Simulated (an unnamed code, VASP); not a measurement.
**LaBe2: VASP beside the unnamed code**

File INCAR:

```
PREC = Accurate
ENCUT = 600
EDIFF = 1E-6
ISMEAR = 0
SIGMA = 0.01
LREAL = F
LASPH = T
NELM = 80
ALGO = Fast
ISIF = 3
LWAVE = F
LCHARG = F
GGA = PE
IBRION = 2
NSW = 100
EDIFFG = -0.01
```

KPOINTS

```
Automatic mesh
0
Gamma
  12 12 6
```

POSCAR

```
LaBe2
1.0
    4.1313858827      0.0000000000      0.0000000000
   -2.0656929413      3.5778851272      0.0000000000
    0.0000000000      0.0000000000      8.2385953526
La Be
2 4
Direct
    0.0000000000      0.0000000000      0.7296146692
    0.3333333333      0.6666666667      0.1220746361
    0.5006898880      0.4993101120      0.4548020296
    0.5006898880      0.0013797760      0.4548020296
    0.9986202240      0.4993101120      0.4548020296
    0.0000000000      0.0000000000      0.3673241559
```

Input for the unnamed code:

```yaml
crystal:
  lattice:
    - [4.1313858827, 0.0, 0.0]
    - [-2.0656929413, 3.5778851272, 0.0]
    - [0.0, 0.0, 8.2385953526]
  atoms:
    - { symbol: La, position: [0.0, 0.0, 0.7296146692] }
    - { symbol: La, position: [0.3333333333, 0.6666666667, 0.1220746361] }
    - { symbol: Be, position: [0.500689888, 0.499310112, 0.4548020296] }
    - { symbol: Be, position: [0.500689888, 0.001379776, 0.4548020296] }
    - { symbol: Be, position: [0.998620224, 0.499310112, 0.4548020296] }
    - { symbol: Be, position: [0.0, 0.0, 0.3673241559] }
basis:
  ecutwfc: 420
kpoints:
  mp_grid: { grid: [12, 12, 6] }
hamiltonian:
  xc: pbe
scf:
  occupations: { method: gaussian, width: 0.01 }
output:
  forces: true
  stress: true
  eigenvalues: true
relax:
  adjacent_minimum: "off"
  f_tol: 0.01
  max_steps: 80
  cell: { stress_tol: 0.05 }
```

Alike in both runs: task relaxation of cell and atoms; functional PBE; k mesh 12 × 12 × 6; occupations gaussian, width 0.01 eV; no spin polarisation.

```csv
,VASP,unnamed code
version,VASP 6.6.1,unnamed code
potentials or method,"VASP PAW PBE potentials, release 64 (La, Be)","scalar-relativistic, plane waves, PAW"
plane-wave cutoff (eV),600,420
valence electrons in the cell,30,30
```

VASP gave:

* gap on the k mesh at the Fermi level, each at its own relaxed structure (eV): none
* relaxed volume (Å³/atom): 20.32
* relaxed length of the cell vector where the two differ most in proportion (Å): 8.239

**Question.** What did the unnamed code give for the same quantities?

**Answer.** gap on the k mesh at the Fermi level, each at its own relaxed structure (eV): none; relaxed volume (Å³/atom): 20.32; relaxed length of the cell vector where the two differ most in proportion (Å): 8.246.

A gap of «none» marks a metal or a gap that the smearing closes.

Spin-orbit coupling is off throughout.

Run times:

|  | VASP | unnamed code |
| --- | --- | --- |
| wall time | not given | 191 s |
| run on | 1 core | 1 thread |
| processor | Intel Xeon 8259CL | Intel Xeon at 2.7 GHz |
| launch command | `mpirun -np 1 vasp_std > vasp.out` | `dft run input.yaml --threads 1 --pin off --max-ram 2560MiB --backend cpu --events-out ev --progress --plain --runs-dir out` |

Each time is that of a single run on a host shared with other jobs, which can slow it. The unnamed code's time covers its whole relaxation, of 6 steps. The unnamed code was a development build.
